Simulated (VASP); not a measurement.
# TaC (Fm-3m) in VASP: single point with r2SCAN+rVV10

Aim: the single point of TaC with r2SCAN+rVV10.

All numbers are computed with VASP 6.6.1; they aren't measurements. Logs are shortened: lines on timing, memory, paths and dates and some standing lists are left out, and cuts for length are marked.

## 1. The cell of the first run

The structure is cubic, space group Fm-3m (No. 225). The conventional cell has a = 4.454 Å, b = 4.454 Å, c = 4.454 Å, α = 90.00°, β = 90.00°, γ = 90.00°. Within 2.9 Å of Ta (site symmetry m-3m) lie 6 C at 2.23 Å. C (site symmetry m-3m) has 6 Ta at 2.23 Å within 2.9 Å.

## 2. Single point, r2SCAN+rVV10

Input file POSCAR:

```
TaC
1.0
    0.0000000000      2.2272108367      2.2272108367
    2.2272108367      0.0000000000      2.2272108367
    2.2272108367      2.2272108367      0.0000000000
Ta C
1 1
Direct
    0.0000000000      0.0000000000      0.0000000000
    0.5000000000      0.5000000000      0.5000000000
```

Input file INCAR.step1:

```
SYSTEM = TaC
PREC     = Accurate       ! precision mode
ENCUT    = 770            ! plane-wave cutoff, eV
ISMEAR   = 0              ! smearing method
SIGMA    = 0.1            ! smearing width, eV
LREAL    = .False.        ! projectors in reciprocal space
LASPH    = .True.         ! aspherical terms in the spheres
NELM     = 120            ! most SCF steps
NBANDS   = 16             ! bands
GGA      = PE             ! functional
ALGO     = Normal         ! electronic algorithm
EDIFF    = 1E-5           ! SCF threshold, eV
LWAVE    = .True.         ! write WAVECAR
LCHARG   = .False.        ! write CHGCAR
GGA_COMPAT= .False.
```

Input file INCAR.step2:

```
SYSTEM = TaC
PREC     = Accurate       ! precision mode
ENCUT    = 770            ! plane-wave cutoff, eV
EDIFF    = 1E-6           ! SCF threshold, eV
ISMEAR   = 0              ! smearing method
SIGMA    = 0.1            ! smearing width, eV
LREAL    = .False.        ! projectors in reciprocal space
LASPH    = .True.         ! aspherical terms in the spheres
NELM     = 120            ! most SCF steps
ALGO     = Normal         ! electronic algorithm
ISIF     = 2              ! what is computed and relaxed
LWAVE    = .False.        ! write WAVECAR
LCHARG   = .True.         ! write CHGCAR
METAGGA  = R2SCAN         ! meta-GGA
LMIXTAU  = .True.       
LUSE_VDW = .True.       
IVDW_NL  = 2            
BPARAM   = 11.95        
CPARAM   = 0.0093       
LELF     = .True.         ! ELF
LVHAR    = .True.       
NBANDS   = 16             ! bands
ISTART   = 1            
GGA_COMPAT= .False.
```

Input file KPOINTS:

```
regular mesh
0
Gamma
  16 16 16
  0 0 0
```

Potentials or basis: VASP PAW PBE potentials, release 64 (Ta_sv_GW, C).

Command:

```
$ cat potpaw_PBE.64/Ta_sv_GW/POTCAR potpaw_PBE.64/C/POTCAR > POTCAR
$ cp INCAR.step1 INCAR
$ mpirun -np 1 vasp_std > vasp.out
$ cp INCAR.step2 INCAR
$ mpirun -np 1 vasp_std > vasp.out
```

OUTCAR:

```text
SYSTEM = TaC
   PREC = Accurate
   ENCUT = 770
   EDIFF = 1E-6
   ISMEAR = 0
   LREAL = .False.
   LASPH = .True.
   NELM = 120
   ISIF = 2
   METAGGA = R2SCAN
   IVDW_NL = 2
   BPARAM = 11.95
   ISTART = 1

 ion  position               nearest neighbor table
   1  0.000  0.000  0.000-   2 2.23   2 2.23   2 2.23   2 2.23   2 2.23   2 2.23
   2  0.500  0.500  0.500-   1 2.23   1 2.23   1 2.23   1 2.23   1 2.23   1 2.23

  LATTYP: Found a face centered cubic cell.
 ALAT       =     4.4544216734

  Lattice vectors:

 A1 = (   0.0000000000,   2.2272108367,   2.2272108367)
 A2 = (   2.2272108367,   0.0000000000,   2.2272108367)
 A3 = (   2.2272108367,   2.2272108367,   0.0000000000)

Analysis of symmetry for initial positions (statically):
=====================================================================
 Subroutine PRICEL returns:
 Original cell was already a primitive cell.

 Routine SETGRP: Setting up the symmetry group for a
 face centered cubic supercell.

 Subroutine GETGRP returns: Found 48 space group operations
 (whereof 48 operations were pure point group operations)
 out of a pool of 48 trial point group operations.

The static configuration has the point symmetry O_h .

Analysis of symmetry for dynamics (positions and initial velocities):
=====================================================================
 Subroutine PRICEL returns:
 Original cell was already a primitive cell.

 Routine SETGRP: Setting up the symmetry group for a
 face centered cubic supercell.

 Subroutine GETGRP returns: Found 48 space group operations
 (whereof 48 operations were pure point group operations)
 out of a pool of 48 trial point group operations.

The dynamic configuration has the point symmetry O_h .

 Subroutine INISYM returns: Found 48 space group operations
 (whereof 48 operations are pure point group operations),
 and found     1 'primitive' translations

----------------------------------------------------------------------------------------

                                     Primitive cell

  volume of cell :      22.0960

  direct lattice vectors                    reciprocal lattice vectors
     0.000000000  2.227210837  2.227210837    -0.224496034  0.224496034  0.224496034
     2.227210837  0.000000000  2.227210837     0.224496034 -0.224496034  0.224496034
     2.227210837  2.227210837  0.000000000     0.224496034  0.224496034 -0.224496034

  length of vectors
     3.149751772  3.149751772  3.149751772     0.388838537  0.388838537  0.388838537

  position of ions in fractional coordinates (direct lattice)
     0.000000000  0.000000000  0.000000000
     0.500000000  0.500000000  0.500000000

  ion indices of the primitive-cell ions
   primitive index   ion index
                 1           1
                 2           2

----------------------------------------------------------------------------------------

 KPOINTS: regular mesh

Automatic generation of k-mesh.
 Grid dimensions read from file:
 generate k-points for:   16   16   16

 Generating k-lattice:

  Cartesian coordinates                     Fractional coordinates (reciprocal lattice)
    -0.014031002  0.014031002  0.014031002     0.062500000  0.000000000  0.000000000
     0.014031002 -0.014031002  0.014031002     0.000000000  0.062500000  0.000000000
     0.014031002  0.014031002 -0.014031002     0.000000000  0.000000000  0.062500000

  Length of vectors
     0.024302409  0.024302409  0.024302409

  Shift w.r.t. Gamma in fractional coordinates (k-lattice)
     0.000000000  0.000000000  0.000000000

 Subroutine IBZKPT returns following result:
 ===========================================

 Found    145 irreducible k-points:

 Following reciprocal coordinates:
            Coordinates               Weight
  0.000000  0.000000  0.000000      1.000000
  0.062500  0.000000  0.000000      8.000000
  0.125000  0.000000  0.000000      8.000000
  0.187500  0.000000  0.000000      8.000000
  0.250000  0.000000  0.000000      8.000000
  0.312500  0.000000  0.000000      8.000000
[... 16 lines left out ...]
 -0.125000  0.062500  0.000000     24.000000
 -0.062500  0.062500  0.000000     12.000000
 [... further k-points ...]
   k-points           NKPTS =    145   k-points in BZ     NKDIM =    145   number of bands    NBANDS=     16
   number of dos      NEDOS =    301   number of ions     NIONS =      2
   total plane-waves  NPLWV =  27000
   dimension x,y,z NGX =    30 NGY =   30 NGZ =   30
   dimension x,y,z NGXF=    60 NGYF=   60 NGZF=   60
   ions per type =               1   1
   NGX,Y,Z   is equivalent  to a cutoff of  15.83, 15.83, 15.83 a.u.
   NGXF,Y,Z  is equivalent  to a cutoff of  31.67, 31.67, 31.67 a.u.
 SYSTEM =  TaC
   PREC   = accura    normal or accurate (medium, high low for compatibility)
   ISTART =      1    job   : 0-new  1-cont  2-samecut
   ICHARG =      0    charge: 1-file 2-atom 10-const
   ISPIN  =      1    spin polarized calculation?
   LNONCOLLINEAR =      F non collinear calculations
   LSORBIT =      F    spin-orbit coupling
   LASPH  =      T    aspherical Exc in radial PAW
   ENCUT  =  770.0 eV  56.59 Ry    7.52 a.u.   7.13  7.13  7.13*2*pi/ulx,y,z
   NELM   =    120;   NELMIN=  2; NELMDL=  0     # of ELM steps
   EDIFF  = 0.1E-05   stopping-criterion for ELM
   LREAL  =      F    real-space projection
   EDIFFG = 0.1E-04   stopping-criterion for IOM
   NSW    =      0    number of steps for IOM
   IBRION =     -1    ionic relax: 0-MD 1-quasi-New 2-CG
   NFREE  =      0    steps in history (QN), initial steepest desc. (CG)
   ISIF   =      2    stress and relaxation
   ISYM   =      2    0-nonsym 1-usesym 2-fastsym
   POTIM  = 0.5000    time-step for ionic-motion
   TEBEG  =    0.0;   TEEND  =   0.0 temperature during run
   PSTRESS=    0.0 pullay stress
   NELECT =      17.0000    total number of electrons
   NUPDOWN=      -1.0000    fix difference up-down
   EMIN   =  10.00;   EMAX   =-10.00  energy-range for DOS
   EFERMI =   0.00;   METHOD = LEGACY
   ISMEAR =     0;   SIGMA  =   0.10  broadening in eV -4-tet -1-fermi 0-gaus
   EFERMI_NEDOS =   21; number of points for ismear=-14 and -15
   IALGO  =     38    algorithm
   IMIX   =      4    mixing-type and parameters
     AMIX     =   0.40;   BMIX     =  1.00
     AMIX_MAG =   1.60;   BMIX_MAG =  1.00
  volume/ion in A,a.u.               =      11.05        74.56
  Fermi-wavevector in a.u.,A,eV,Ry     =   1.500099  2.834775 30.617134  2.250296
  Thomas-Fermi vector in A             =   2.611643
   LORBIT       =      0    0 simple, 1 ext, 2 COOP (PROOUT), +10 PAW based schemes
   METAGGA = R2SCAN    functional components
   LHFCALC =     F    Hartree Fock is set to
   AEXX    =    0.0000 exact exchange contribution
   IVDW_NL    =     2    kernel type
   BPARAM     =11.9500
   IVDW    =     0    specifies the selected vdW correction
   LEPSILON=     F    determine dielectric tensor
   LRPA    =     F    only Hartree local field effects (RPA)
 non-spin polarized calculation
 Gauss-broadening in eV      SIGMA  =   0.10
  energy-cutoff  :      770.00
  volume of cell :       22.10
 maximum number of plane-waves:      1090
 NGX is ok and might be reduce to    30
   NGX = 15   NGY = 15   NGZ = 15

 number of electron      17.0000000 magnetization

 Free energy of the ion-electron system (eV)
  ---------------------------------------------------
  ext. energy  EPLUGINS =         0.00000000
  ---------------------------------------------------
  free energy    TOTEN  =       -62.03716623 eV

  energy without entropy =      -62.03541488  energy(sigma->0) =      -62.03629055

 E-fermi :  12.5139     XC(G=0): -14.5585

 val. band max:       12.4987086386   @ k =   0.4375   0.1875   0.0625
 cond. band min:      12.5167053286   @ k =   0.1250   0.0625   0.0000
 fundamental gap:      0.0179966900
 Fermi energy:        12.5138660057

 k-point     1 :       0.0000    0.0000    0.0000
  band No.  band energies     occupation
      1     -58.3945      2.00000
      2     -23.8734      2.00000
      3     -23.8734      2.00000
      4     -23.8734      2.00000
      5      -3.2050      2.00000
      6      11.1808      2.00000
[... 8 lines left out ...]
     15      22.9915      0.00000
     16      36.9902      0.00000

 k-point     2 :       0.0625    0.0000    0.0000
  band No.  band energies     occupation
      1     -58.3926      2.00000
      2     -23.9036      2.00000
      3     -23.8764      2.00000
      4     -23.8764      2.00000
      5      -3.0915      2.00000
      6      10.4943      2.00000
[... 8 lines left out ...]
     15      23.2739      0.00000
     16      35.7073      0.00000

 k-point     3 :       0.1250    0.0000    0.0000
  band No.  band energies     occupation
      1     -58.3872      2.00000
      2     -23.9887      2.00000
      3     -23.8847      2.00000
      4     -23.8847      2.00000
      5      -2.7599      2.00000
      6       9.3869      2.00000
[... 8 lines left out ...]
     15      24.0540      0.00000
     16      33.6015      0.00000

 k-point     4 :       0.1875    0.0000    0.0000
  band No.  band energies     occupation
      1     -58.3791      2.00000
      2     -24.1138      2.00000
      3     -23.8971      2.00000
      4     -23.8971      2.00000
      5      -2.2350      2.00000
      6       8.1878      2.00000
[... 8 lines left out ...]
     15      25.0942      0.00000
     16      31.7767      0.00000

 k-point     5 :       0.2500    0.0000    0.0000
  band No.  band energies     occupation
      1     -58.3696      2.00000
      2     -24.2580      2.00000
      3     -23.9117      2.00000
      4     -23.9117      2.00000
      5      -1.5544      2.00000
      6       6.9863      2.00000
[... 8 lines left out ...]
     15      25.9192      0.00000
     16      30.7930      0.00000

 k-point     6 :       0.3125    0.0000    0.0000
  band No.  band energies     occupation
      1     -58.3601      2.00000
      2     -24.3987      2.00000
      3     -23.9261      2.00000
      4     -23.9261      2.00000
      5      -0.7641      2.00000
      6       5.8305      2.00000
[... 8 lines left out ...]
     15      26.3966      0.00000
     16      28.8146      0.00000
[... 267 lines left out ...]
 k-point    21 :      -0.2500    0.0625    0.0000
  band No.  band energies     occupation
      1     -58.3652      2.00000
      2     -24.3060      2.00000
      3     -23.9487      2.00000
      4     -23.9065      2.00000
      5      -1.2395      2.00000
      6       6.4937      2.00000
[... 8 lines left out ...]
     15      26.1994      0.00000
     16      28.9395      0.00000

 k-point    22 :      -0.1875    0.0625    0.0000
  band No.  band energies     occupation
      1     -58.3747      2.00000
      2     -24.1659      2.00000
      3     -23.9316      2.00000
      4     -23.8919      2.00000
      5      -1.9452      2.00000
      6       7.6361      2.00000
[... 8 lines left out ...]
     15      25.5903      0.00000
     16      30.2558      0.00000

 k-point    23 :      -0.1250    0.0625    0.0000
  band No.  band energies     occupation
      1     -58.3832      2.00000
      2     -24.0380      2.00000
      3     -23.9128      2.00000
      4     -23.8810      2.00000
      5      -2.5147      2.00000
      6       8.8046      2.00000
[... 8 lines left out ...]
     15      24.5996      0.00000
     16      32.0968      0.00000

 k-point    24 :      -0.0625    0.0625    0.0000
  band No.  band energies     occupation
      1     -58.3895      2.00000
      2     -23.9452      2.00000
      3     -23.8935      2.00000
      4     -23.8755      2.00000
      5      -2.9067      2.00000
      6       9.9039      2.00000
[... 8 lines left out ...]
     15      23.7225      0.00000
     16      34.2288      0.00000

 [... further k-points ...]

------------------------ aborting loop because EDIFF is reached ----------------------------------------

  FORCE on cell =-STRESS in cart. coord.  units (eV):
  Direction    XX          YY          ZZ          XY          YZ          ZX
  --------------------------------------------------------------------------------------
  -------------------------------------------------------------------------------------
  Total        0.0093535      0.0093535      0.0093535      0.0000000     -0.0000000     -0.0000000
  in kB        0.6782181      0.6782181      0.6782181      0.0000000     -0.0000000     -0.0000000
  external PRESSURE =       0.6782181 kB  Pullay stress =       0.0000000 kB

 VOLUME and BASIS-vectors are now :
 -----------------------------------------------------------------------------
  energy-cutoff  :      770.00
  volume of cell :       22.10
      direct lattice vectors                 reciprocal lattice vectors
     0.000000000  2.227210837  2.227210837    -0.224496034  0.224496034  0.224496034
     2.227210837  0.000000000  2.227210837     0.224496034 -0.224496034  0.224496034
     2.227210837  2.227210837  0.000000000     0.224496034  0.224496034 -0.224496034

 POSITION                                       TOTAL-FORCE (eV/Angst)
 -----------------------------------------------------------------------------------
      0.00000      0.00000      0.00000        -0.000000      0.000000      0.000000
      2.22721      2.22721      2.22721         0.000000     -0.000000     -0.000000
 -----------------------------------------------------------------------------------
    total drift:                               -0.000000      0.000000      0.000000

  FREE ENERGIE OF THE ION-ELECTRON SYSTEM (eV)
  ---------------------------------------------------
  free  energy   TOTEN  =       -62.0371662275 eV

  energy  without entropy=      -62.0354148781  energy(sigma->0) =      -62.03629055
```

Wall time 7.5 min (1 thread of Intel Xeon Platinum 8259CL at 2.50GHz (Skylake/Cascade Lake), shared host); peak memory 0.35 GiB.

What came out:

| Property | Result |
| --- | --- |
| Free energy | -62.0372 eV |
| Pressure | 0.1 GPa |
| Band gap on the k mesh | zero (an odd number of electrons rules out a gap without spin polarisation) |

Caveat: the PAW data sets were made with another functional, which shifts forces and pressure a little; spin-orbit coupling is left out, which moves the levels of the heavy elements; an odd number of electrons without spin polarisation forces a metal; a magnetic or distorted state may lie lower.
